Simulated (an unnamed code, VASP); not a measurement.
Ti: VASP beside the unnamed code

```
Ti
1.0
     2.90162    0.00000    0.00000
    -1.45081    2.51287    0.00000
     0.00000    0.00000   25.18160
Ti
5
Direct
  0.00000 0.00000 0.31769
  0.33333 0.66667 0.40885
  0.00000 0.00000 0.50000
  0.33333 0.66667 0.59115
  0.00000 0.00000 0.68231
```

Alike in both runs: task single point; functional PBEsol; k mesh 13 × 13 × 1; occupations fermi-dirac, width 0.08 eV; no spin polarisation.

```csv
,VASP,unnamed code
version,VASP 6.6.1,unnamed code
potentials or method,"VASP PAW PBE potentials, release 64 (Ti_sv), cutoff 520 eV","all-electron LAPW, scalar-relativistic"
```

The unnamed code gave:

- rms of the force components (eV/Å): 0.304

**Question.** Which values does VASP return?

**Answer.** rms of the force components (eV/Å): 0.307.

VASP's potentials were made for PBE, not for PBEsol. Atom by atom the forces differ by 0.004 eV/Å (rms over components). The unnamed code ran all-electron here, and VASP with PAW potentials.

Cost of the runs:

|  | VASP | unnamed code |
| --- | --- | --- |
| wall time | not given | 46 s |
| run on | 1 core | 2 threads |
| processor | Intel Xeon Platinum 8259CL (Skylake/Cascade Lake) | Arm Neoverse V1 |
| launch command | `mpirun -np 1 vasp_std > vasp.out` | `dft run input.yaml --threads 2 --pin off --max-ram 4096MiB --backend cpu --events-out ev --progress --plain --runs-dir out` |

Each time is that of a single run on a host shared with other jobs, which can slow it. A run may also have computed things that aren't shown. The unnamed code was a development build.
